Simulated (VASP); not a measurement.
## AlAs: single point with PBE+D3(BJ)

The system is AlAs, a slab with vacuum.

```
Al As
1.0
     4.03816    0.00000    0.00000
    -2.01908    3.49715    0.00000
     0.00000    0.00000   18.41728
Al As
2 2
Cartesian
  0.0000 2.3314 4.9586
  3.3651 1.9429 9.5873
  2.0191 1.1657 4.5000
  1.3461 3.1086 9.1286
```

This cell differs from its parent crystal: layers slid over each other.

```yaml
Program: VASP 6.6.1
Task: single point
Functional: PBE
Dispersion: D3(BJ)
Potentials_or_basis: VASP PAW PBE potentials, release 64 (Al, As)
Cutoff: 400 eV
k_mesh: 9 × 9 × 1
Occupations: gaussian, width 0.05 eV
Spin: no spin polarisation
```

```json
{"Largest force": "0.100 eV/Å", "Band gap on the k mesh": "0.98 eV (least direct gap 1.23 eV)", "Dispersion energy per atom": "-0.167 eV"}
```

Forces on the atoms (eV/Å):
```
Al   0.015  0.009  0.098
Al  -0.010 -0.006 -0.033
As  -0.006 -0.004  0.029
As   0.001  0.000 -0.095
```

Levels at points of the mesh, in eV from the valence-band top:
| k point | band 6 | band 7 | band 8 | band 9 | band 10 | band 11 |
| --- | --- | --- | --- | --- | --- | --- |
| (0.00, 0.00, 0.00) | -1.34 | -0.52 | -0.52 | 0.98 | 1.89 | 2.94 |

Run time: 110 s on 1 thread of Intel(R) Xeon(R) Processor (Emerald Rapids), with other jobs on the host, peak memory 0.32 GiB.

Caveat: the cell differs from its parent crystal (layers slid over each other).
